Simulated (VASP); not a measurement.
Runs of VASP 6.6.1 on CsH. The structure is that of space group Fm-3m (No. 225), or close to it. The cells are those of the table. 

```csv
task,cell,gap on the mesh (eV),pressure (GPa)
single point,"a = 4.314 Å, angles 60.0°, 2 atoms",(b),0.0
relaxation of cell and atoms,"relaxed to 10 GPa from a = 4.509 Å, angles 60.0°, 2 atoms",0.80,10.1
relaxation of cell and atoms,"relaxed to 5 GPa from a = 4.509 Å, angles 60.0°, 2 atoms",(a),5.0
single point,"a = 3.953 Å, angles 60.0°, 2 atoms",1.14,5.3
relaxation of cell and atoms,"relaxed to 20 GPa from a = 4.509 Å, angles 60.0°, 2 atoms",0.15,20.0
```

Alike in all rows: level LDA; potentials or basis VASP PAW LDA potentials, release 64 (Cs_sv, H); no spin polarisation; k mesh 6 × 6 × 6; cutoff (eV) 500; smearing fermi-dirac 0.02 eV.

Estimate the missing entries.

(a) 1.17; (b) 1.73.

Caveats: spin-orbit coupling is left out, which moves the levels of the heavy elements; the cell is relaxed towards a set pressure, so the run minimises the enthalpy, not the energy (at least some runs); the cell stands under pressure (at least some runs).

A k mesh can miss the band edges, and the runs leave out spin-orbit coupling on Cs.

Wall-clock times with 2 atoms in the input: LDA single point (2 runs), 8.9 to 9.3 s each; LDA cell relaxation (3 runs), 34 to 82 s each. They ran on one MPI rank of Intel Xeon (Emerald Rapids) or Intel Xeon 8481C. Launch command: `mpirun -np 1 vasp_std > vasp.out`. Each time covers all that its run computed. The hosts were shared with other jobs, which can slow a run.
